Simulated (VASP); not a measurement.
Runs of VASP 6.6.1 on C. The structure is that of space group P6_3/mmc (No. 194), or close to it. The cells are those of the table. 

| cell | gap on the mesh (eV) | pressure (GPa) | largest force (eV/Å) |
| --- | --- | --- | --- |
| a = 2.492, b = 2.492, c = 12.087 Å, angles 90.0, 90.0, 120.0°, 12 atoms | (a) | 9.4 | 0.12 |
| a = 2.434, b = 2.434, c = 12.701 Å, angles 90.0, 90.0, 120.0°, 12 atoms | 4.11 | 9.8 | 0.15 |
| a = 2.434, b = 2.434, c = 12.906 Å, angles 90.0, 90.0, 120.0°, 12 atoms | 3.63 | 3.2 | 0.07 |
| a = 2.550, b = 2.550, c = 12.087 Å, angles 90.0, 90.0, 120.0°, 12 atoms | (d) | (c) | 0.23 |
| a = 2.492, b = 2.492, c = 11.677 Å, angles 90.0, 90.0, 120.0°, 12 atoms | (b) | 29.4 | 0.63 |
| a = 2.492, b = 2.492, c = 12.497 Å, angles 90.0, 90.0, 120.0°, 12 atoms | 4.51 | -6.4 | 0.05 |

Alike in all rows: task single point; level LDA; potentials or basis VASP PAW LDA potentials, release 64 (C_h); no spin polarisation; k mesh 12 × 12 × 2; cutoff (eV) 1300; smearing gaussian 0.05 eV.

Estimate the missing entries.

(a) 4.41; (b) 4.02; (c) -11.1; (d) 4.03.

Caveats: the stress differs along the axes, from 2 to 24 GPa (at least some runs); the stress differs along the axes, from -37 to 33 GPa (at least some runs); the stress differs along the axes, from -54 to 32 GPa (at least some runs); the stress differs along the axes, from -27 to 21 GPa (at least some runs); the stress differs along the axes, from 4 to 80 GPa (at least some runs); the stress differs along the axes, from -20 to 0 GPa (at least some runs).

A k mesh can miss the band edges.

Run times: 6 timed runs behind this (LDA single point; inputs of 12 atoms) took 2.6 to 5.9 min of wall time each (median 2.8 min), on one MPI rank of various AMD EPYC and Intel Xeon processors. Launch command: `mpirun -np 1 vasp_std > vasp.out`. The hosts were shared with other jobs, which can slow a run.
